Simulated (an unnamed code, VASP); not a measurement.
**One calculation of HC12, two programs**

INCAR

```
PREC = Accurate
ENCUT = 520
EDIFF = 1E-6
ISMEAR = 0
SIGMA = 0.05
LREAL = False
LASPH = True
NELM = 150
ALGO = Normal
ISIF = 2
LWAVE = False
LCHARG = True
ISPIN = 2
MAGMOM = 0 0 0 0 0 0 0 0 0 0 0 0 1
LORBIT = 11
LDIPOL = True
IDIPOL = 3
DIPOL = 0.5 0.5 0.299
GGA = PE
IVDW = 12
LVHAR = True
LVACPOTAV = True
NBANDS = 40
KPAR = 4
```

The input KPOINTS:

```
Automatic mesh
0
Gamma
  6 7 1
```

The input POSCAR:

```
HC12
1.0
    4.9311586502      0.0000000000      0.0000000000
    0.0000000000      4.0098697767      0.0000000000
    0.0000000000      0.0000000000     21.6014232414
C H
12 1
Direct
    0.2500000000      0.3776970832      0.1851729840
    0.7500000000      0.3776970832      0.1851729840
    0.0000000000      0.4720802753      0.2130426460
    0.5000000000      0.4720802753      0.2130426460
    0.0000000000      0.6609562027      0.2688143161
    0.5000000000      0.6609562027      0.2688143161
    0.2500000000      0.7503681903      0.2962457608
    0.7500000000      0.7503681903      0.2962457608
    0.2500000000      0.9412921293      0.3552728042
    0.7500000000      0.9412921293      0.3552728042
    0.0000000000      0.0234303656      0.3796705036
    0.5000000000      0.0234303656      0.3796705036
    0.0833333333      0.0234303656      0.4954036186
```

Input for the unnamed code:

```yaml
crystal:
  lattice:
    - [4.9311586502, 0.0, 0.0]
    - [0.0, 4.0098697767, 0.0]
    - [0.0, 0.0, 21.6014232414]
  atoms:
    - { symbol: C, position: [0.25, 0.3776970832, 0.185172984] }
    - { symbol: C, position: [0.75, 0.3776970832, 0.185172984] }
    - { symbol: C, position: [0.0, 0.4720802753, 0.213042646] }
    - { symbol: C, position: [0.5, 0.4720802753, 0.213042646] }
    - { symbol: C, position: [0.0, 0.6609562027, 0.2688143161] }
    - { symbol: C, position: [0.5, 0.6609562027, 0.2688143161] }
    - { symbol: C, position: [0.25, 0.7503681903, 0.2962457608] }
    - { symbol: C, position: [0.75, 0.7503681903, 0.2962457608] }
    - { symbol: C, position: [0.25, 0.9412921293, 0.3552728042] }
    - { symbol: C, position: [0.75, 0.9412921293, 0.3552728042] }
    - { symbol: C, position: [0.0, 0.0234303656, 0.3796705036] }
    - { symbol: C, position: [0.5, 0.0234303656, 0.3796705036] }
    - { symbol: H, position: [0.0833333333, 0.0234303656, 0.4954036186], spin: 1.0 }
basis:
  ecutwfc: 420
kpoints:
  mp_grid: { grid: [6, 7, 1] }
hamiltonian:
  xc: pbe
  pseudopotentials: { kind: paw, paw: { folder: soft_1 } }
  dispersion: d3bj
scf:
  occupations: { method: gaussian, width: 0.05 }
output:
  forces: true
  eigenvalues: true
  populations: true
magnetization:
  spin_polarized: true
efield:
  axis: 3
  dipole_correction: true
  ramp_width: 0.04
```

Alike in both runs: task single point; functional PBE; dispersion D3(BJ); k mesh 6 × 7 × 1; occupations gaussian, width 0.05 eV; collinear spin.

|  | VASP | unnamed code |
| --- | --- | --- |
| version | VASP 6.6.1 | unnamed code |
| potentials or method | VASP PAW PBE potentials, release 64 (C, H) | scalar-relativistic, plane waves, PAW |
| plane-wave cutoff (eV) | 520 | 420 |
| valence electrons in the cell | 49 | 49 |

The unnamed code gave:

* rms of the force components (eV/Å): 1.017
* net moment per atom (μB): 0.08
* size of the moment on the site where the two differ most (μB): 0.68
* work function, face that differs most (eV): 5.22

Question: Estimate VASP's values.

Answer: rms of the force components (eV/Å): 1.053; net moment per atom (μB): 0.07; size of the moment on the site where the two differ most (μB): 0.33; work function, face that differs most (eV): 5.08.

Site moments also hang on the region over which each program counts them. Atom by atom the forces differ by 0.142 eV/Å (rms over components).

Run times:

|  | unnamed code | VASP |
| --- | --- | --- |
| wall time | 70 s | not given |
| run on | 2 threads | 4 cores (one MPI rank each) |
| processor | Arm Neoverse V2 | virtual AMD Turin |
| launch command | `dft run input.yaml --threads 2 --pin off --max-ram 6144MiB --backend cpu --events-out ev --progress --plain --runs-dir out` | `mpirun -np 4 vasp_std > vasp.out` |

Each run was timed once on a shared host, so it is rough. A time includes anything else that the run computed. The unnamed code was a development build. These times show the scale of the cost.
